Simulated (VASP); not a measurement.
W3N4: single point with PBEsol+U

W3N4:

```xyz
7
Lattice="4.1220 0.0000 0.0000 0.0000 4.1220 0.0000 0.0000 0.0000 4.1220" Properties=species:S:1:pos:R:3 pbc="T T T"
W     2.0610    2.0610    0.0000
W     0.0000    2.0610    2.0610
W     2.0610    0.0000    2.0610
N     2.0610    2.0610    2.0610
N     2.0610    0.0000    0.0000
N     0.0000    2.0610    0.0000
N     0.0000    0.0000    2.0610
```

| Item | Value |
| --- | --- |
| Program | VASP 6.6.1 |
| Task | single point |
| Functional | PBEsol |
| Potentials or basis | VASP PAW PBE potentials, release 64 (W_sv, N) |
| Cutoff | 600 eV |
| k mesh | 6 × 6 × 6 |
| Occupations | gaussian, width 0.05 eV |
| Spin | collinear spin |
| Starting moments | [0.22, 0.22, 0.22, 0.06, -0.03, -0.03, -0.03] μB |
| Hubbard terms | W d U = 4.0 eV |
| Dipole correction | no |
| Further INCAR settings | ALGO = Normal; EDIFF = 1e-06; NBANDS = 44 |

The pressure is 28.0 GPa and the net moment is 1.08 μB per cell. The site moments are W +0.31; N +0.05, -0.01 (each value once) μB and the valence electrons inside the program's atomic spheres are W 12.15; N 3.91, 3.76 (each value once).

Levels at points of the mesh, in eV from the Fermi level:
Spin up:
```csv
k point,band 28,band 29,band 30,band 31,band 32,band 33,band 34,band 35,band 36,band 37
"(0.00, 0.00, 0.00)",-3.68,-2.33,-2.33,-2.33,-1.17,-1.17,-1.17,-0.17,-0.17,1.65
"(0.50, 0.00, 0.00)",-3.90,-3.69,-2.09,-0.30,-0.30,0.00,0.00,0.13,1.97,1.97
"(0.50, 0.50, 0.00)",-1.64,-0.88,0.10,0.10,0.33,0.33,1.16,1.16,2.18,2.41
"(0.50, 0.50, 0.50)",-3.11,0.98,0.98,0.98,1.55,1.55,1.55,2.63,2.63,2.86
```
Spin down:
| k point | band 27 | band 28 | band 29 | band 30 | band 31 | band 32 | band 33 | band 34 |
| --- | --- | --- | --- | --- | --- | --- | --- | --- |
| (0.00, 0.00, 0.00) | -3.66 | -3.66 | -2.34 | -2.34 | -2.34 | -0.52 | -0.52 | -0.52 |
| (0.50, 0.00, 0.00) | -3.86 | -3.86 | -3.70 | -1.47 | 0.13 | 0.13 | 0.32 | 0.32 |
| (0.50, 0.50, 0.00) | -5.81 | -1.67 | -0.32 | 0.47 | 0.64 | 0.64 | 0.82 | 1.63 |
| (0.50, 0.50, 0.50) | -2.91 | -2.91 | 1.52 | 1.52 | 1.52 | 2.00 | 2.00 | 2.00 |

Eigenvalues of the final occupation matrices:
| site | spin | trace | eigenvalues |
| --- | --- | --- | --- |
| site 1 d | 1 | 1.87 | 0.31 0.32 0.40 0.42 0.42 |
| site 1 d | 2 | 1.56 | 0.29 0.29 0.31 0.33 0.33 |
| site 2 d | 1 | 1.87 | 0.31 0.32 0.40 0.42 0.42 |
| site 2 d | 2 | 1.56 | 0.29 0.29 0.31 0.33 0.33 |
| site 3 d | 1 | 1.87 | 0.31 0.32 0.40 0.42 0.42 |
| site 3 d | 2 | 1.56 | 0.29 0.29 0.31 0.33 0.33 |

Run time: 2 min on 1 thread of Oxide Virtual Turin-like Processor, on a shared host, peak memory 0.27 GiB.

Caveat: the cell stands under pressure; a moment this small can come from the mesh or the smearing; the PAW data sets were made with another functional, which shifts forces and pressure a little; spin-orbit coupling is left out, which moves the levels of the heavy elements.
